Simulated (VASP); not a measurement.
# Be2TeSe4 (I4/mmm) in VASP: notebook

Aim: see how the results for Be2TeSe4 move with the level of theory and the settings. Levels: PBEsol, r2SCAN+rVV10. Tasks: single point.

Everything below comes from runs of VASP 6.6.1. Logs are shortened: lines on timing, memory, paths and dates and some standing lists are left out, and cuts for length are marked.

## (1) The cell of the first run

The structure is tetragonal, space group I4/mmm (No. 139). The conventional cell has a = 5.255 Å, b = 5.255 Å, c = 11.756 Å, α = 90.00°, β = 90.00°, γ = 90.00°. Within 2.7 Å of Be (site symmetry 4mm) lie 1 Se at 2.04 Å and 1 Be at 2.14 Å. Within 3.5 Å of Te (site symmetry 4/mmm) lie 6 Se at 2.63 to 2.77 Å. Within 3.5 Å of Se (site symmetry mmm) lie 2 Te at 2.63 Å and 4 Be at 2.84 Å. Se (site symmetry 4mm) has 1 Be at 2.04 Å and 1 Te at 2.77 Å within 2.8 Å.

## (2) Single point, PBEsol

Contents of INCAR:

```
SYSTEM = Be2TeSe4
PREC = Accurate
ENCUT = 600
EDIFF = 1E-6
ISMEAR = -1
SIGMA = 0.03
LREAL = .False.
LASPH = .True.
NELM = 120
ALGO = Normal
ISIF = 2
LWAVE = .False.
LCHARG = .False.
GGA = PS
NBANDS = 26
GGA_COMPAT = .False.
```

Contents of KPOINTS:

```
regular mesh
0
Gamma
  6 6 6
  0 0 0
```

Contents of POSCAR:

```
Be2TeSe4
1.0
   -2.6277045363      2.6277045363      5.8780505414
    2.6277045363     -2.6277045363      5.8780505414
    2.6277045363      2.6277045363     -5.8780505414
Be Te Se
2 1 4
Direct
    0.5908918938      0.5908918938      0.0000000000
    0.4091081062      0.4091081062      0.0000000000
    0.0000000000      0.0000000000      0.0000000000
    0.0000000000      0.5000000000      0.5000000000
    0.5000000000      0.0000000000      0.5000000000
    0.7643872360      0.7643872360      0.0000000000
    0.2356127640      0.2356127640      0.0000000000
```

Potentials or basis: VASP PAW PBE potentials, release 64 (Be, Te, Se).

On the command line:

```console
> cat potpaw_PBE.64/Be/POTCAR potpaw_PBE.64/Te/POTCAR potpaw_PBE.64/Se/POTCAR > POTCAR
> mpirun -np 1 vasp_std > vasp.out
```

OUTCAR:

```text
SYSTEM = Be2TeSe4
   PREC = Accurate
   ENCUT = 600
   EDIFF = 1E-6
   ISMEAR = -1
   LREAL = .False.
   LASPH = .True.
   NELM = 120
   ISIF = 2
   GGA = PS

 ion  position               nearest neighbor table
   1  0.591  0.591  0.000-   6 2.04   2 2.14
   2  0.409  0.409  0.000-   7 2.04   1 2.14
   3  0.000  0.000  0.000-   4 2.63   5 2.63   4 2.63   5 2.63   6 2.77   7 2.77
   4  0.000  0.500  0.500-   3 2.63   3 2.63
   5  0.500  0.000  0.500-   3 2.63   3 2.63
   6  0.764  0.764  0.000-   1 2.04   3 2.77
   7  0.236  0.236  0.000-   2 2.04   3 2.77

  LATTYP: Found a body centered tetragonal cell.
 ALAT       =     5.2554090726
 C/A-ratio  =     2.2369526178

  Lattice vectors:

 A1 = (  -2.6277045363,   2.6277045363,   5.8780505414)
 A2 = (   2.6277045363,  -2.6277045363,   5.8780505414)
 A3 = (   2.6277045363,   2.6277045363,  -5.8780505414)

Analysis of symmetry for initial positions (statically):
=====================================================================
 Subroutine PRICEL returns:
 Original cell was already a primitive cell.

 Routine SETGRP: Setting up the symmetry group for a
 body centered tetragonal supercell.

 Subroutine GETGRP returns: Found 16 space group operations
 (whereof 16 operations were pure point group operations)
 out of a pool of 16 trial point group operations.

The static configuration has the point symmetry D_4h.

Analysis of symmetry for dynamics (positions and initial velocities):
=====================================================================
 Subroutine PRICEL returns:
 Original cell was already a primitive cell.

 Routine SETGRP: Setting up the symmetry group for a
 body centered tetragonal supercell.

 Subroutine GETGRP returns: Found 16 space group operations
 (whereof 16 operations were pure point group operations)
 out of a pool of 16 trial point group operations.

The dynamic configuration has the point symmetry D_4h.

 Subroutine INISYM returns: Found 16 space group operations
 (whereof 16 operations are pure point group operations),
 and found     1 'primitive' translations

----------------------------------------------------------------------------------------

                                     Primitive cell

  volume of cell :     162.3478

  direct lattice vectors                    reciprocal lattice vectors
    -2.627704536  2.627704536  5.878050541     0.000000000  0.190280145  0.085062215
     2.627704536 -2.627704536  5.878050541     0.190280145  0.000000000  0.085062215
     2.627704536  2.627704536 -5.878050541     0.190280145  0.190280145  0.000000000

  length of vectors
     6.954217456  6.954217456  6.954217456     0.208427719  0.208427719  0.269096762

  position of ions in fractional coordinates (direct lattice)
     0.590891894  0.590891894  0.000000000
     0.409108106  0.409108106  0.000000000
     0.000000000  0.000000000  0.000000000
     0.000000000  0.500000000  0.500000000
     0.500000000  0.000000000  0.500000000
     0.764387236  0.764387236  0.000000000
     0.235612764  0.235612764  0.000000000

  ion indices of the primitive-cell ions
   primitive index   ion index
                 1           1
                 2           2
                 3           3
                 4           4
                 5           5
                 6           6
                 7           7

----------------------------------------------------------------------------------------

 KPOINTS: regular mesh

Automatic generation of k-mesh.
 Grid dimensions read from file:
 generate k-points for:    6    6    6

 Generating k-lattice:

  Cartesian coordinates                     Fractional coordinates (reciprocal lattice)
     0.000000000  0.031713357  0.014177036     0.166666667  0.000000000 -0.000000000
     0.031713357  0.000000000  0.014177036     0.000000000  0.166666667 -0.000000000
     0.031713357  0.031713357  0.000000000     0.000000000  0.000000000  0.166666667

  Length of vectors
     0.034737953  0.034737953  0.044849460

  Shift w.r.t. Gamma in fractional coordinates (k-lattice)
     0.000000000  0.000000000  0.000000000

 Subroutine IBZKPT returns following result:
 ===========================================

 Found     30 irreducible k-points:

 Following reciprocal coordinates:
            Coordinates               Weight
  0.000000  0.000000  0.000000      1.000000
  0.166667 -0.000000  0.000000      8.000000
  0.333333  0.000000 -0.000000      8.000000
  0.500000  0.000000 -0.000000      4.000000
  0.166667  0.166667  0.000000      8.000000
  0.333333  0.166667 -0.000000     16.000000
[... 16 lines left out ...]
 -0.333333 -0.333333  0.166667      8.000000
 -0.166667 -0.333333  0.166667      8.000000
 [... further k-points ...]
   k-points           NKPTS =     30   k-points in BZ     NKDIM =     30   number of bands    NBANDS=     26
   number of dos      NEDOS =    301   number of ions     NIONS =      7
   total plane-waves  NPLWV = 175616
   dimension x,y,z NGX =    56 NGY =   56 NGZ =   56
   dimension x,y,z NGXF=   112 NGYF=  112 NGZF=  112
   ions per type =               2   1   4
   NGX,Y,Z   is equivalent  to a cutoff of  13.39, 13.39, 13.39 a.u.
   NGXF,Y,Z  is equivalent  to a cutoff of  26.77, 26.77, 26.77 a.u.
 SYSTEM =  Be2TeSe4
   PREC   = accura    normal or accurate (medium, high low for compatibility)
   ISTART =      0    job   : 0-new  1-cont  2-samecut
   ICHARG =      2    charge: 1-file 2-atom 10-const
   ISPIN  =      1    spin polarized calculation?
   LNONCOLLINEAR =      F non collinear calculations
   LSORBIT =      F    spin-orbit coupling
   LASPH  =      T    aspherical Exc in radial PAW
   ENCUT  =  600.0 eV  44.10 Ry    6.64 a.u.  13.89 13.89 13.89*2*pi/ulx,y,z
   NELM   =    120;   NELMIN=  2; NELMDL= -5     # of ELM steps
   EDIFF  = 0.1E-05   stopping-criterion for ELM
   LREAL  =      F    real-space projection
   EDIFFG = 0.1E-04   stopping-criterion for IOM
   NSW    =      0    number of steps for IOM
   IBRION =     -1    ionic relax: 0-MD 1-quasi-New 2-CG
   NFREE  =      0    steps in history (QN), initial steepest desc. (CG)
   ISIF   =      2    stress and relaxation
   ISYM   =      2    0-nonsym 1-usesym 2-fastsym
   POTIM  = 0.5000    time-step for ionic-motion
   TEBEG  =    0.0;   TEEND  =   0.0 temperature during run
   PSTRESS=    0.0 pullay stress
   NELECT =      34.0000    total number of electrons
   NUPDOWN=      -1.0000    fix difference up-down
   EMIN   =  10.00;   EMAX   =-10.00  energy-range for DOS
   EFERMI =   0.00;   METHOD = LEGACY
   ISMEAR =    -1;   SIGMA  =   0.03  broadening in eV -4-tet -1-fermi 0-gaus
   EFERMI_NEDOS =   21; number of points for ismear=-14 and -15
   IALGO  =     38    algorithm
   IMIX   =      4    mixing-type and parameters
     AMIX     =   0.40;   BMIX     =  1.00
     AMIX_MAG =   1.60;   BMIX_MAG =  1.00
  volume/ion in A,a.u.               =      23.19       156.51
  Fermi-wavevector in a.u.,A,eV,Ry     =   0.972193  1.837178 12.859664  0.945159
  Thomas-Fermi vector in A             =   2.102471
   LORBIT       =      0    0 simple, 1 ext, 2 COOP (PROOUT), +10 PAW based schemes
   GGA     = PS    functional components
   LHFCALC =     F    Hartree Fock is set to
   AEXX    =    0.0000 exact exchange contribution
   IVDW    =     0    specifies the selected vdW correction
   LEPSILON=     F    determine dielectric tensor
   LRPA    =     F    only Hartree local field effects (RPA)
 non-spin polarized calculation
  energy-cutoff  :      600.00
  volume of cell :      162.35
 maximum number of plane-waves:      5500
   NGX = 27   NGY = 27   NGZ = 27

 number of electron      34.0000000 magnetization

 Free energy of the ion-electron system (eV)
  ---------------------------------------------------
  ext. energy  EPLUGINS =         0.00000000
  ---------------------------------------------------
  free energy    TOTEN  =       -24.35169524 eV

  energy without entropy =      -24.33527799  energy(sigma->0) =      -24.34348661

 E-fermi :   3.2976     XC(G=0):  -9.2147

 val. band max:        3.2814916773   @ k =   0.5000   0.5000   0.3333
 cond. band min:       3.3148643399   @ k =  -0.3333   0.3333   0.0000
 fundamental gap:      0.0333726625
 Fermi energy:         3.2975710518

 k-point     1 :       0.0000    0.0000    0.0000
  band No.  band energies     occupation
      1     -12.0577      2.00000
      2      -9.2754      2.00000
      3      -8.9242      2.00000
      4      -8.6121      2.00000
      5      -6.4183      2.00000
      6      -3.6123      2.00000
[... 18 lines left out ...]
     25       8.7639      0.00000
     26       9.2557      0.00000

 k-point     2 :       0.1667   -0.0000    0.0000
  band No.  band energies     occupation
      1     -11.9451      2.00000
      2      -9.4264      2.00000
      3      -8.9311      2.00000
      4      -8.6589      2.00000
      5      -6.7923      2.00000
      6      -3.5507      2.00000
[... 18 lines left out ...]
     25       8.7782      0.00000
     26       9.1189      0.00000

 k-point     3 :       0.3333    0.0000   -0.0000
  band No.  band energies     occupation
      1     -11.6493      2.00000
      2      -9.8563      2.00000
      3      -8.9319      2.00000
      4      -8.7718      2.00000
      5      -7.1419      2.00000
      6      -3.4116      2.00000
[... 572 lines left out ...]
 k-point    23 :      -0.3333   -0.3333    0.1667
  band No.  band energies     occupation
      1     -11.7820      2.00000
      2      -9.5252      2.00000
      3      -9.1238      2.00000
      4      -8.7919      2.00000
      5      -6.9482      2.00000
      6      -2.9033      2.00000
[... 18 lines left out ...]
     25       8.9319      0.00000
     26       9.4796      0.00000

 k-point    24 :      -0.1667   -0.3333    0.1667
  band No.  band energies     occupation
      1     -11.9114      2.00000
      2      -9.4314      2.00000
      3      -9.0794      2.00000
      4      -8.6820      2.00000
      5      -6.6401      2.00000
      6      -3.5733      2.00000
[... 18 lines left out ...]
     25       8.8655      0.00000
     26       9.6767      0.00000

 [... further k-points ...]

------------------------ aborting loop because EDIFF is reached ----------------------------------------

  FORCE on cell =-STRESS in cart. coord.  units (eV):
  Direction    XX          YY          ZZ          XY          YZ          ZX
  --------------------------------------------------------------------------------------
  -------------------------------------------------------------------------------------
  Total        0.0967779      0.0967779      0.1766317      0.0000000      0.0000000     -0.0000000
  in kB        0.9550811      0.9550811      1.7431421      0.0000000      0.0000000     -0.0000000
  external PRESSURE =       1.2177681 kB  Pullay stress =       0.0000000 kB

 VOLUME and BASIS-vectors are now :
 -----------------------------------------------------------------------------
  energy-cutoff  :      600.00
  volume of cell :      162.35
      direct lattice vectors                 reciprocal lattice vectors
    -2.627704536  2.627704536  5.878050541     0.000000000  0.190280145  0.085062215
     2.627704536 -2.627704536  5.878050541     0.190280145  0.000000000  0.085062215
     2.627704536  2.627704536 -5.878050541     0.190280145  0.190280145  0.000000000

 POSITION                                       TOTAL-FORCE (eV/Angst)
 -----------------------------------------------------------------------------------
      0.00000      0.00000      6.94658         0.000000      0.000000     -0.028428
      0.00000      0.00000      4.80952         0.000000      0.000000      0.028428
      0.00000      0.00000      0.00000        -0.000000     -0.000000     -0.000000
      2.62770      0.00000      0.00000        -0.000000     -0.000000     -0.000000
      0.00000      2.62770      0.00000        -0.000000     -0.000000     -0.000000
      0.00000      0.00000      8.98621        -0.000000     -0.000000      0.030922
      0.00000      0.00000      2.76989         0.000000      0.000000     -0.030922
 -----------------------------------------------------------------------------------
    total drift:                               -0.000000     -0.000000     -0.000000

  FREE ENERGIE OF THE ION-ELECTRON SYSTEM (eV)
  ---------------------------------------------------
  free  energy   TOTEN  =       -24.3516952378 eV

  energy  without entropy=      -24.3352779867  energy(sigma->0) =      -24.34348661
```

It took 3.9 min on 1 thread of Oxide Virtual Turin-like, shared host; peak memory 0.47 GiB.

What came out:

| Quantity | Value |
| --- | --- |
| Free energy | -24.3517 eV |
| Pressure | 0.1 GPa |
| Largest force | 0.031 eV/Å |
| Band gap on the k mesh | zero (bands 17 and 18 overlap by 0.71 eV) |

Forces in eV/Å, atoms in the order of the input:
```
Be   0.000  0.000 -0.028
Be   0.000  0.000  0.028
Te   0.000  0.000  0.000
Se   0.000  0.000  0.000
Se   0.000  0.000  0.000
Se   0.000  0.000  0.031
Se   0.000  0.000 -0.031
```

Levels at points of the mesh, in eV from the Fermi level:
```tsv
k point	band 13	band 14	band 15	band 16	band 17	band 18	band 19	band 20	band 21	band 22
(0.00, 0.00, 0.00)	-2.22	-1.67	-1.61	-1.02	0.24	0.24	0.75	3.69	4.74	4.74
(0.50, 0.00, 0.00)	-1.63	-1.50	-1.13	-1.05	-0.38	-0.37	1.07	2.21	3.36	3.95
(0.50, 0.50, 0.00)	-1.46	-1.03	-1.02	-0.54	0.03	0.13	0.26	0.46	2.41	2.54
(0.50, 0.50, 0.50)	-1.56	-1.52	-1.52	-1.47	-0.10	-0.10	1.98	2.58	2.58	3.84
```

Caveat: semilocal functionals underestimate gaps, and a narrow one can read as zero; the PAW data sets were made with another functional, which shifts forces and pressure a little; spin-orbit coupling is left out, which moves the levels of the heavy elements.

(Continued in part 2 of 3.)

The gap in the log of VASP goes by the Fermi energy; the results here count the filled bands.